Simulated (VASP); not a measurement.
# Zn (Fm-3m) in VASP: single point with r2SCAN

Aim: the single point of Zn with r2SCAN.

All numbers are computed with VASP 6.6.1; they aren't measurements. Logs are shortened: lines on timing, memory, paths and dates and some standing lists are left out, and cuts for length are marked.

## Step 1: The cell of the first run

It takes space group Fm-3m (No. 225, cubic). The conventional cell has a = 3.858 Å, b = 3.858 Å, c = 3.858 Å, α = 90.00°, β = 90.00°, γ = 90.00°. Zn (site symmetry m-3m) has 12 Zn at 2.73 Å within 3.6 Å.

This isn't the form of Zn at room conditions, which is hcp.

## Step 2: Single point, r2SCAN, non-collinear spin, zero start, spin-orbit coupling

POSCAR reads:

```
Zn
1.0
    0.0000000000      1.9289940699      1.9289940699
    1.9289940699      0.0000000000      1.9289940699
    1.9289940699      1.9289940699      0.0000000000
Zn
1
Direct
    0.0000000000      0.0000000000      0.0000000000
```

INCAR.step1 reads:

```
SYSTEM = Zn
PREC = Accurate
ENCUT = 550
ISMEAR = -1
SIGMA = 0.1
LREAL = .False.
LASPH = .True.
NELM = 200
LNONCOLLINEAR = .True.
MAGMOM = 0 0 0
LSORBIT = .True.
GGA_COMPAT = .False.
NBANDS = 23
GGA = PE
ALGO = Normal
EDIFF = 1E-5
LWAVE = .True.
LCHARG = .False.
```

INCAR.step2 reads:

```
SYSTEM = Zn
PREC = Accurate
ENCUT = 550
EDIFF = 1E-6
ISMEAR = -1
SIGMA = 0.1
LREAL = .False.
LASPH = .True.
NELM = 200
ALGO = Normal
ISIF = 2
LWAVE = .False.
LCHARG = .False.
LNONCOLLINEAR = .True.
MAGMOM = 0 0 0
LORBIT = 11
LSORBIT = .True.
GGA_COMPAT = .False.
LORBMOM = .True.
METAGGA = R2SCAN
LMIXTAU = .True.
NBANDS = 23
ISTART = 1
```

KPOINTS reads:

```
Automatic mesh
0
Gamma
  14 14 14
  0 0 0
```

Potentials or basis: VASP PAW PBE potentials, release 64 (Zn).

The run is started by

```bash
$ cat potpaw_PBE.64/Zn/POTCAR > POTCAR
$ cp INCAR.step1 INCAR
$ mpirun -np 1 vasp_ncl > vasp.out
$ cp INCAR.step2 INCAR
$ mpirun -np 1 vasp_ncl > vasp.out
```

OUTCAR:

```text
SYSTEM = Zn
   PREC = Accurate
   ENCUT = 550
   EDIFF = 1E-6
   ISMEAR = -1
   LREAL = .False.
   LASPH = .True.
   NELM = 200
   ISIF = 2
   LNONCOLLINEAR = .True.
   LORBIT = 11
   LSORBIT = .True.
   METAGGA = R2SCAN
   ISTART = 1

 ion  position               nearest neighbor table
   1  0.000  0.000  0.000-

  LATTYP: Found a face centered cubic cell.
 ALAT       =     3.8579881398

  Lattice vectors:

 A1 = (   0.0000000000,   1.9289940699,   1.9289940699)
 A2 = (   1.9289940699,   0.0000000000,   1.9289940699)
 A3 = (   1.9289940699,   1.9289940699,   0.0000000000)

Analysis of symmetry for initial positions (statically):
=====================================================================
 Subroutine PRICEL returns:
 Original cell was already a primitive cell.

 Routine SETGRP: Setting up the symmetry group for a
 face centered cubic supercell.

 Subroutine GETGRP returns: Found 48 space group operations
 (whereof 48 operations were pure point group operations)
 out of a pool of 48 trial point group operations.

The static configuration has the point symmetry O_h .

Analysis of symmetry for dynamics (positions and initial velocities):
=====================================================================
 Subroutine PRICEL returns:
 Original cell was already a primitive cell.

 Routine SETGRP: Setting up the symmetry group for a
 face centered cubic supercell.

 Subroutine GETGRP returns: Found 48 space group operations
 (whereof 48 operations were pure point group operations)
 out of a pool of 48 trial point group operations.

The dynamic configuration has the point symmetry O_h .

Analysis of structural, dynamic, and magnetic symmetry:
=====================================================================
 Subroutine PRICEL returns:
 Original cell was already a primitive cell.

 Routine SETGRP: Setting up the symmetry group for a
 face centered cubic supercell.

 Subroutine GETGRP returns: Found 48 space group operations
 (whereof 48 operations were pure point group operations)
 out of a pool of 48 trial point group operations.

The overall configuration has the point symmetry O_h .

 Subroutine INISYM returns: Found 48 space group operations
 (whereof 48 operations are pure point group operations),
 and found     1 'primitive' translations

----------------------------------------------------------------------------------------

                                     Primitive cell

  volume of cell :      14.3556

  direct lattice vectors                    reciprocal lattice vectors
     0.000000000  1.928994070  1.928994070    -0.259202456  0.259202456  0.259202456
     1.928994070  0.000000000  1.928994070     0.259202456 -0.259202456  0.259202456
     1.928994070  1.928994070  0.000000000     0.259202456  0.259202456 -0.259202456

  length of vectors
     2.728009575  2.728009575  2.728009575     0.448951823  0.448951823  0.448951823

  position of ions in fractional coordinates (direct lattice)
     0.000000000  0.000000000  0.000000000

  ion indices of the primitive-cell ions
   primitive index   ion index
                 1           1

----------------------------------------------------------------------------------------

 KPOINTS: Automatic mesh

Automatic generation of k-mesh.
 Grid dimensions read from file:
 generate k-points for:   14   14   14

 Generating k-lattice:

  Cartesian coordinates                     Fractional coordinates (reciprocal lattice)
    -0.018514461  0.018514461  0.018514461     0.071428571  0.000000000  0.000000000
     0.018514461 -0.018514461  0.018514461     0.000000000  0.071428571  0.000000000
     0.018514461  0.018514461 -0.018514461     0.000000000  0.000000000  0.071428571

  Length of vectors
     0.032067987  0.032067987  0.032067987

  Shift w.r.t. Gamma in fractional coordinates (k-lattice)
     0.000000000  0.000000000  0.000000000

 Subroutine IBZKPT returns following result:
 ===========================================

 Found    104 irreducible k-points:

 Following reciprocal coordinates:
            Coordinates               Weight
  0.000000  0.000000  0.000000      1.000000
  0.071429  0.000000  0.000000      8.000000
  0.142857  0.000000  0.000000      8.000000
  0.214286  0.000000  0.000000      8.000000
  0.285714  0.000000  0.000000      8.000000
  0.357143  0.000000  0.000000      8.000000
[... 16 lines left out ...]
  0.214286  0.142857  0.000000     24.000000
  0.285714  0.142857  0.000000     24.000000
 [... further k-points ...]
   k-points           NKPTS =    104   k-points in BZ     NKDIM =    104   number of bands    NBANDS=     23
   number of dos      NEDOS =    301   number of ions     NIONS =      1
   total plane-waves  NPLWV =  13824
   dimension x,y,z NGX =    24 NGY =   24 NGZ =   24
   dimension x,y,z NGXF=    48 NGYF=   48 NGZF=   48
   ions per type =               1
   NGX,Y,Z   is equivalent  to a cutoff of  14.63, 14.63, 14.63 a.u.
   NGXF,Y,Z  is equivalent  to a cutoff of  29.25, 29.25, 29.25 a.u.
 SYSTEM =  Zn
   PREC   = accura    normal or accurate (medium, high low for compatibility)
   ISTART =      1    job   : 0-new  1-cont  2-samecut
   ICHARG =      0    charge: 1-file 2-atom 10-const
   ISPIN  =      1    spin polarized calculation?
   LNONCOLLINEAR =      T non collinear calculations
   LSORBIT =      T    spin-orbit coupling
   LASPH  =      T    aspherical Exc in radial PAW
   ENCUT  =  550.0 eV  40.42 Ry    6.36 a.u.   5.22  5.22  5.22*2*pi/ulx,y,z
   NELM   =    200;   NELMIN=  2; NELMDL=  0     # of ELM steps
   EDIFF  = 0.1E-05   stopping-criterion for ELM
   LREAL  =      F    real-space projection
   EDIFFG = 0.1E-04   stopping-criterion for IOM
   NSW    =      0    number of steps for IOM
   IBRION =     -1    ionic relax: 0-MD 1-quasi-New 2-CG
   NFREE  =      0    steps in history (QN), initial steepest desc. (CG)
   ISIF   =      2    stress and relaxation
   ISYM   =      2    0-nonsym 1-usesym 2-fastsym
   POTIM  = 0.5000    time-step for ionic-motion
   TEBEG  =    0.0;   TEEND  =   0.0 temperature during run
   PSTRESS=    0.0 pullay stress
   NELECT =      12.0000    total number of electrons
   NUPDOWN=      -1.0000    fix difference up-down
   EMIN   =  10.00;   EMAX   =-10.00  energy-range for DOS
   EFERMI =   0.00;   METHOD = LEGACY
   ISMEAR =    -1;   SIGMA  =   0.10  broadening in eV -4-tet -1-fermi 0-gaus
   EFERMI_NEDOS =   21; number of points for ismear=-14 and -15
   IALGO  =     38    algorithm
   IMIX   =      4    mixing-type and parameters
     AMIX     =   0.40;   BMIX     =  1.00
     AMIX_MAG =   1.60;   BMIX_MAG =  1.00
  volume/ion in A,a.u.               =      14.36        96.88
  Fermi-wavevector in a.u.,A,eV,Ry     =   1.542154  2.914248 32.357897  2.378238
  Thomas-Fermi vector in A             =   2.647999
   LORBIT       =     11    0 simple, 1 ext, 2 COOP (PROOUT), +10 PAW based schemes
   METAGGA = R2SCAN    functional components
   LHFCALC =     F    Hartree Fock is set to
   AEXX    =    0.0000 exact exchange contribution
   IVDW    =     0    specifies the selected vdW correction
   LEPSILON=     F    determine dielectric tensor
   LRPA    =     F    only Hartree local field effects (RPA)
  energy-cutoff  :      550.00
  volume of cell :       14.36
 maximum number of plane-waves:       888
 NGX is ok and might be reduce to    24

 number of electron      11.9999998 magnetization      -0.0000000      0.0000000     -0.0000000

 number of electron      11.9999998 magnetization       0.0000000     -0.0000000      0.0000000

 Free energy of the ion-electron system (eV)
  ---------------------------------------------------
  ext. energy  EPLUGINS =         0.00000000
  ---------------------------------------------------
  free energy    TOTEN  =        -8.88149684 eV

  energy without entropy =       -8.87348205  energy(sigma->0) =       -8.87748945

 E-fermi :   3.3537     XC(G=0): -13.0141

 val. band max:        3.2532712880   @ k =  -0.3571   0.2857   0.1429
 cond. band min:       3.4135403030   @ k =  -0.3571   0.5000   0.1429
 fundamental gap:      0.1602690151
 Fermi energy:         3.3537163405

 k-point     1 :       0.0000    0.0000    0.0000
  band No.  band energies     occupation
      1      -7.9432      1.00000
      2      -7.9432      1.00000
      3      -4.8593      1.00000
      4      -4.8593      1.00000
      5      -4.8593      1.00000
      6      -4.8593      1.00000
[... 15 lines left out ...]
     22      25.8981      0.00000
     23      25.8981      0.00000

 k-point     2 :       0.0714    0.0000    0.0000
  band No.  band energies     occupation
      1      -7.7756      1.00000
      2      -7.7756      1.00000
      3      -4.8585      1.00000
      4      -4.8585      1.00000
      5      -4.8482      1.00000
      6      -4.8482      1.00000
[... 15 lines left out ...]
     22      26.8064      0.00000
     23      26.8272      0.00000

 k-point     3 :       0.1429    0.0000    0.0000
  band No.  band energies     occupation
      1      -7.2858      1.00000
      2      -7.2858      1.00000
      3      -4.8583      1.00000
      4      -4.8583      1.00000
      5      -4.8256      1.00000
      6      -4.8256      1.00000
[... 15 lines left out ...]
     22      28.5642      0.00000
     23      28.6310      0.00000
[... 495 lines left out ...]
 k-point    23 :       0.2143    0.1429    0.0000
  band No.  band energies     occupation
      1      -6.5146      1.00000
      2      -6.5146      1.00000
      3      -4.9792      1.00000
      4      -4.9792      1.00000
      5      -4.7229      1.00000
      6      -4.7229      1.00000
[... 15 lines left out ...]
     22      22.3613      0.00000
     23      31.0747      0.00000

 k-point    24 :       0.2857    0.1429    0.0000
  band No.  band energies     occupation
      1      -5.8302      1.00000
      2      -5.8302      1.00000
      3      -4.9773      1.00000
      4      -4.9773      1.00000
      5      -4.7227      1.00000
      6      -4.7227      1.00000
[... 15 lines left out ...]
     22      24.4970      0.00000
     23      30.6174      0.00000

 [... further k-points ...]

------------------------ aborting loop because EDIFF is reached ----------------------------------------

  FORCE on cell =-STRESS in cart. coord.  units (eV):
  Direction    XX          YY          ZZ          XY          YZ          ZX
  --------------------------------------------------------------------------------------
  -------------------------------------------------------------------------------------
  Total        0.0330980      0.0330980      0.0330980      0.0000000     -0.0000000      0.0000000
  in kB        3.6939352      3.6939352      3.6939352      0.0000000     -0.0000000      0.0000000
  external PRESSURE =       3.6939352 kB  Pullay stress =       0.0000000 kB

 VOLUME and BASIS-vectors are now :
 -----------------------------------------------------------------------------
  energy-cutoff  :      550.00
  volume of cell :       14.36
      direct lattice vectors                 reciprocal lattice vectors
     0.000000000  1.928994070  1.928994070    -0.259202456  0.259202456  0.259202456
     1.928994070  0.000000000  1.928994070     0.259202456 -0.259202456  0.259202456
     1.928994070  1.928994070  0.000000000     0.259202456  0.259202456 -0.259202456

 POSITION                                       TOTAL-FORCE (eV/Angst)
 -----------------------------------------------------------------------------------
      0.00000      0.00000      0.00000        -0.000000     -0.000000      0.000000
 -----------------------------------------------------------------------------------
    total drift:                               -0.000000      0.000000     -0.000000

  FREE ENERGIE OF THE ION-ELECTRON SYSTEM (eV)
  ---------------------------------------------------
  free  energy   TOTEN  =        -8.8814968439 eV

  energy  without entropy=       -8.8734820534  energy(sigma->0) =       -8.87748945

 orbital moment (x)

 # of ion     p       d       tot
 ----------------------------------------
  1         0.000  -0.000  -0.000
 ----------------------------------------
            0.000  -0.000  -0.000

 orbital moment (y)

 # of ion     p       d       tot
 ----------------------------------------
  1        -0.000   0.000   0.000
 ----------------------------------------
           -0.000   0.000   0.000

 orbital moment (z)

 # of ion     p       d       tot
 ----------------------------------------
  1         0.000   0.000   0.000
 ----------------------------------------
            0.000   0.000   0.000

 Spin-Orbit-Coupling matrix elements

 Ion:    1  E_soc:     -0.0086308
 l=   1
     0.0000000    -0.0004100    -0.0004100
    -0.0004100     0.0000000    -0.0004100
    -0.0004100    -0.0004100     0.0000000
 l=   2
     0.0000000    -0.0002092     0.0000000    -0.0002092    -0.0008193
    -0.0002092     0.0000000    -0.0006145    -0.0002092    -0.0002048
     0.0000000    -0.0006145     0.0000000    -0.0006145     0.0000000
    -0.0002092    -0.0002092    -0.0006145     0.0000000    -0.0002048
    -0.0008193    -0.0002048     0.0000000    -0.0002048     0.0000000
 l=   3
     0.0000000     0.0000000     0.0000000     0.0000000     0.0000000     0.0000000     0.0000000
     0.0000000     0.0000000     0.0000000     0.0000000     0.0000000     0.0000000     0.0000000
     0.0000000     0.0000000     0.0000000     0.0000000     0.0000000     0.0000000     0.0000000
     0.0000000     0.0000000     0.0000000     0.0000000     0.0000000     0.0000000     0.0000000
     0.0000000     0.0000000     0.0000000     0.0000000     0.0000000     0.0000000     0.0000000
     0.0000000     0.0000000     0.0000000     0.0000000     0.0000000     0.0000000     0.0000000
     0.0000000     0.0000000     0.0000000     0.0000000     0.0000000     0.0000000     0.0000000

 total charge

# of ion       s       p       d       tot
------------------------------------------
    1        0.594   0.477   9.737  10.808

 magnetization (x)

# of ion       s       p       d       tot
------------------------------------------
    1       -0.000  -0.000   0.000  -0.000

 magnetization (y)

# of ion       s       p       d       tot
------------------------------------------
    1       -0.000  -0.000  -0.000  -0.000

 magnetization (z)

# of ion       s       p       d       tot
------------------------------------------
    1        0.000  -0.000   0.000   0.000
```

Wall time 6.7 min (1 thread of Intel Xeon 8259CL, shared host); peak memory 0.25 GiB.

Results:

- Free energy: -8.8815 eV
- Pressure: 0.4 GPa
- Net moment: 0.00 μB per cell
- Valence electrons inside the program's atomic spheres: Zn 10.81

Moments on the atoms (μB; x, y, z):
```
Zn  0.00 0.00 0.00
```

Caveat: the PAW data sets were made with another functional, which shifts forces and pressure a little.
